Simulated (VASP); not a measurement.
Here is a VASP 6.6.1 calculation.

The input INCAR:

```
ALGO = Normal
EDIFF = 1E-6
ENCUT = 520
GGA = PE
GGA_COMPAT = False
ISIF = 2
ISMEAR = -1
LASPH = True
LCHARG = False
LREAL = Auto
LWAVE = False
NBANDS = 125
NELECT = 202.0
NELM = 120
PREC = Accurate
SIGMA = 0.01
```

File KPOINTS:

```
Automatic mesh
0
Gamma
  1 1 1
  0.25 0.25 0.25
```

File POSCAR:

```
Al14GeO24
1.0
    2.4039417600      1.3879164200      4.3742070900
   -4.8078835200      2.7758328500      8.7484141900
    0.0000000000     -5.5516656900      8.7484141900
Ge Al O
1 14 24
Direct
    0.8496624411      0.4129823478      0.4191522961
    0.1457326644      0.0688834986      0.0778018455
    0.3157920109      0.1818597724      0.1843358921
    0.6520969951      0.3209606039      0.8272612890
    0.8514175511      0.4235512774      0.9322648801
    0.1498819079      0.0733023951      0.5756596193
    0.3557396476      0.1847516461      0.6608279013
    0.6559404137      0.8252224781      0.3201070153
    0.8567660646      0.9313109818      0.4216097360
    0.1678565928      0.5768580835      0.0666707183
    0.3796702989      0.6536271674      0.1834754580
    0.6412643789      0.8262656953      0.8263663695
    0.8497838597      0.9272364625      0.9258652613
    0.1414206459      0.5767581484      0.5778848062
    0.3525087780      0.6777278523      0.6732921551
    0.4476923312      0.0266980866      0.3741786843
    0.9763528818      0.1089307723      0.2703274830
    0.0794108106      0.3825319304      0.2135190288
    0.7452475254      0.2220127928      0.0291034601
    0.2197998728      0.2738606473      0.4828072120
    0.5557992212      0.4899176422      0.1057982204
    0.4431023297      0.0290887235      0.8735854614
    0.9435230443      0.1217777937      0.7853030369
    0.0560141174      0.3759765952      0.7222005649
    0.7540085036      0.2131706238      0.5399645747
    0.2521883265      0.2782885741      0.9707978085
    0.5527820423      0.4704988850      0.6280948329
    0.4370028773      0.5378689927      0.3834494018
    0.9454650989      0.6225152963      0.2804666259
    0.0666647107      0.8648851547      0.2204400875
    0.7564344103      0.7214990241      0.0262921867
    0.2518270543      0.7800999248      0.4739422451
    0.5698441685      0.9663926287      0.1223318408
    0.4445774094      0.5295440685      0.8684966596
    0.9428501630      0.6273758230      0.7757388290
    0.0569253678      0.8750670126      0.7211085169
    0.7496867575      0.7231644213      0.5287040468
    0.2460092303      0.7844859066      0.9647171316
    0.5584015293      0.9719748275      0.6237632992
```

Potentials or basis: VASP PAW PBE potentials, release 64 (Ge_d, Al, O).

Run with:

```sh
$ cat potpaw_PBE.64/Ge_d/POTCAR potpaw_PBE.64/Al/POTCAR potpaw_PBE.64/O/POTCAR > POTCAR
$ mpirun -np 1 vasp_std > vasp.out
```

(1) Predict the largest force.

Results:

(1) 0.031 eV/Å.

Caveat: the k points lie up to 1.22 Å⁻¹ apart, too coarse for converged energies, forces and pressures; the cell carries a net charge on a neutralising background, which shifts energy and pressure.

Cost: the PBE single point behind this (39 atoms in its input) needed 2.5 min (wall time) on one MPI rank of Intel Xeon (Emerald Rapids). The host was shared with other jobs, which can slow a run.
